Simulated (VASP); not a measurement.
Here is a VASP 6.6.1 calculation.

INCAR

```
SYSTEM = ZrN
PREC = Accurate
ENCUT = 600
EDIFF = 1E-8
ISMEAR = -1
SIGMA = 0.15
LREAL = .False.
LASPH = .True.
NELM = 120
ALGO = Normal
ISIF = 3
LWAVE = .False.
LCHARG = .False.
GGA = PE
IBRION = 6
NFREE = 2
POTIM = 0.015
NSW = 1
GGA_COMPAT = .False.
```

The input KPOINTS:

```
regular mesh
0
Gamma
  16 16 16
  0 0 0
```

File POSCAR:

```
ZrN
1.0
    0.0000000000      2.2775803261      2.2775803261
    2.2775803261      0.0000000000      2.2775803261
    2.2775803261      2.2775803261      0.0000000000
Zr N
1 1
Direct
    0.0000000000      0.0000000000      0.0000000000
    0.5000000000      0.5000000000      0.5000000000
```

Potentials or basis: VASP PAW PBE potentials, release 64 (Zr_sv, N).

Command:

```console
$ cat potpaw_PBE.64/Zr_sv/POTCAR potpaw_PBE.64/N/POTCAR > POTCAR
$ mpirun -np 1 vasp_std > vasp.out
```

(1) Estimate the elastic constants C11, C12, C44.

(2) Predict the Voigt bulk modulus.

(3) Estimate the highest phonon frequency at Γ.

Results:

(1) 600, 119, 125 GPa.

(2) 279 GPa.

(3) 502 cm⁻¹.

Pressure term: the cell is under a pressure of 7.2 GPa, the mean of the first three numbers on OUTCAR's first "in kB" line. By the convention of its IBRION = 6 tables, VASP leaves the pressure out of the nine constants of the upper-left block (C11, C12, …, C33). The slopes of stress against strain, which give the moduli and decide stability, include it. So 7.2 GPa was added to those nine, and the others, such as C44, are unchanged. That makes C11 600 GPa in place of 593, and the Voigt bulk modulus 279 GPa in place of 272.

Caveat: the cell is under stress, which shifts elastic constants.

Run time: the PBE elastic-constant run behind this (2 atoms in its input) took 45 min of wall time on one MPI rank of AMD EPYC 7R13 (Zen 3). The host was shared, so the time is rough.
